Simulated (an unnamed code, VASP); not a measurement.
# One calculation of BaTiO3, two programs

The input POSCAR:

```
BaTiO3
1.0
    2.8400536680     -1.6397057497     -2.3314328258
    0.0000000000      3.2794114995     -2.3314328258
    9.4667508916      5.4656311756      5.4401653558
Ba Ti O
3 3 9
Direct
    0.6909694029      0.6909694029      0.9188283674
    0.9131694029      0.9131694029      0.2521617007
    0.8020694029      0.8020694029      0.5854950341
    0.4537609445      0.4537609445      0.0899826165
    0.3426609445      0.3426609445      0.4233159498
    0.2315609445      0.2315609445      0.7566492831
    0.4831986464     -0.0072074435      0.0811512176
    0.3720986464     -0.1183074435      0.4144845509
    0.2609986464     -0.2294074435      0.7478178843
   -0.0072074435      0.4831986464      0.0811512176
   -0.1183074435      0.3720986464      0.4144845509
   -0.2294074435      0.2609986464      0.7478178843
    0.4287145298      0.4287145298      0.2446199142
    0.3176145298      0.3176145298      0.5779532476
    0.2065145298      0.2065145298      0.9112865809
```

INCAR.step1

```
  PREC = Accurate
  ENCUT = 520
  ISMEAR = 0
  SIGMA = 0.05
  LREAL = Auto
  LASPH = True
  NELM = 80
  NBANDS = 73
  GGA = PE
  ALGO = Normal
  EDIFF = 1E-4
  LWAVE = True
  LCHARG = False
```

INCAR.step2

```
  PREC = Accurate
  ENCUT = 520
  EDIFF = 1E-6
  ISMEAR = 0
  SIGMA = 0.05
  LREAL = Auto
  LASPH = True
  NELM = 80
  ALGO = Normal
  ISIF = 2
  LWAVE = False
  LCHARG = False
  METAGGA = R2SCAN
  LMIXTAU = True
  NBANDS = 73
  ISTART = 1
```

KPOINTS

```
regular mesh
0
Gamma
  6 6 2
```

Input for the unnamed code:

```yaml
crystal:
  lattice:
    - [2.840053668, -1.6397057497, -2.3314328258]
    - [0.0, 3.2794114995, -2.3314328258]
    - [9.4667508916, 5.4656311756, 5.4401653558]
  atoms:
    - { symbol: Ba, position: [0.6909694029, 0.6909694029, 0.9188283674] }
    - { symbol: Ba, position: [0.9131694029, 0.9131694029, 0.2521617007] }
    - { symbol: Ba, position: [0.8020694029, 0.8020694029, 0.5854950341] }
    - { symbol: Ti, position: [0.4537609445, 0.4537609445, 0.0899826165] }
    - { symbol: Ti, position: [0.3426609445, 0.3426609445, 0.4233159498] }
    - { symbol: Ti, position: [0.2315609445, 0.2315609445, 0.7566492831] }
    - { symbol: O, position: [0.4831986464, -0.0072074435, 0.0811512176] }
    - { symbol: O, position: [0.3720986464, -0.1183074435, 0.4144845509] }
    - { symbol: O, position: [0.2609986464, -0.2294074435, 0.7478178843] }
    - { symbol: O, position: [-0.0072074435, 0.4831986464, 0.0811512176] }
    - { symbol: O, position: [-0.1183074435, 0.3720986464, 0.4144845509] }
    - { symbol: O, position: [-0.2294074435, 0.2609986464, 0.7478178843] }
    - { symbol: O, position: [0.4287145298, 0.4287145298, 0.2446199142] }
    - { symbol: O, position: [0.3176145298, 0.3176145298, 0.5779532476] }
    - { symbol: O, position: [0.2065145298, 0.2065145298, 0.9112865809] }
basis:
  ecutwfc: 500
kpoints:
  mp_grid: { grid: [6, 6, 2] }
hamiltonian:
  xc: r2scan
scf:
  occupations: { method: gaussian, width: 0.05 }
output:
  forces: true
  stress: true
  eigenvalues: true
```

Alike in both runs: task single point; functional r2SCAN; k mesh 6 × 6 × 2; occupations gaussian, width 0.05 eV; no spin polarisation.

```csv
,VASP,unnamed code
version,VASP 6.6.1,unnamed code
potentials or method,"VASP PAW PBE potentials, release 64 (Ba_sv, Ti_sv, O)","scalar-relativistic, plane waves, PAW"
plane-wave cutoff (eV),520,500
valence electrons in the cell,120,120
```

|  | VASP | unnamed code | unnamed code less VASP |
| --- | --- | --- | --- |
| gap on the k mesh at the Fermi level (eV) | 1.83 | 1.81 | -0.016 |
| least direct gap on the mesh (eV) | 2.30 | 2.24 | -0.055 |
| pressure (GPa) | 6.1 | 3.7 | -2.36 |
| traceless stress, the component that is largest in VASP (GPa) | 8.31 | 7.83 | -0.474 |
| rms of the force components (eV/Å) | 2.120 | 2.005 | -0.1147 |

VASP's potentials were made for PBE, not for r2SCAN. Atom by atom the forces differ by 0.141 eV/Å (rms over components). With one functional, cell and mesh, what is left measures potentials, basis and numerics.

Neither program's run includes spin-orbit coupling.

Time and hardware:

- unnamed code: 19 s of wall time on 2 threads of an Intel Xeon 6975P-C (Granite Rapids), started by `dft run input.yaml --threads 2 --pin off --max-ram 5120MiB --backend cpu --events-out ev --progress --plain --runs-dir out`.

Each time is that of a single run on a shared host, so it is rough. A time includes anything else that the run computed. The unnamed code was a development build.
